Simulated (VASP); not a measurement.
Runs of VASP 6.6.1 on SnSe2. The structure is trigonal, space group P-3m1 (No. 164). The conventional cell has a = 3.825 Å, b = 3.825 Å, c = 6.227 Å, α = 90.00°, β = 90.00°, γ = 120.00°. Sn (site symmetry -3m) has 6 Se at 2.71 Å within 3.6 Å. Se (site symmetry 3m) has 3 Sn at 2.71 Å within 3.6 Å. 

```tsv
level	potentials or basis	k mesh	smearing	gap on the mesh (eV)	pressure (GPa)	largest force (eV/Å)
PBE	VASP PAW PBE potentials, release 64 (Sn_d, Se)	6 × 6 × 2	gaussian 0.01 eV	0.79	3.0	0.26
PBE	VASP PAW PBE potentials, release 64 (Sn_d, Se)	6 × 6 × 4	methfessel-paxton 0.2 eV	0.79	3.0	0.27
PBE	VASP PAW PBE potentials, release 64 (Sn_d, Se)	6 × 6 × 4, shifted	gaussian 0.01 eV	0.69	3.0	0.26
LDA	VASP PAW LDA potentials, release 64 (Sn_d, Se)	6 × 6 × 2	gaussian 0.01 eV	(a)	-1.5	0.01
```

Alike in all rows: task single point; no spin polarisation; cell as given; cutoff (eV) 500.

Question: Estimate the missing entries.

Answer: (a) 0.67.

Caveats: some runs use coarse meshes; semilocal functionals underestimate gaps, and a narrow one can read as zero; spin-orbit coupling is left out, which moves the levels of the heavy elements; this functional lacks dispersion, which binds layers or chains, so the pressure and a relaxed spacing across them are unreliable (at least some runs); the cell stands under pressure (at least some runs); a shifted mesh leaves out Γ, where band edges can lie (at least some runs).

A k mesh can miss the band edges, and the runs leave out spin-orbit coupling on Se, Sn.

Wall time of the runs with 3 atoms in the input: LDA single point, 15 s; PBE single point (3 runs), 24 to 40 s each. They ran on one MPI rank of AMD EPYC (Zen 3) or Intel Xeon 8481C. Launch command: `mpirun -np 1 vasp_std > vasp.out`. This isn't a like-for-like benchmark. The hosts were shared with other jobs.
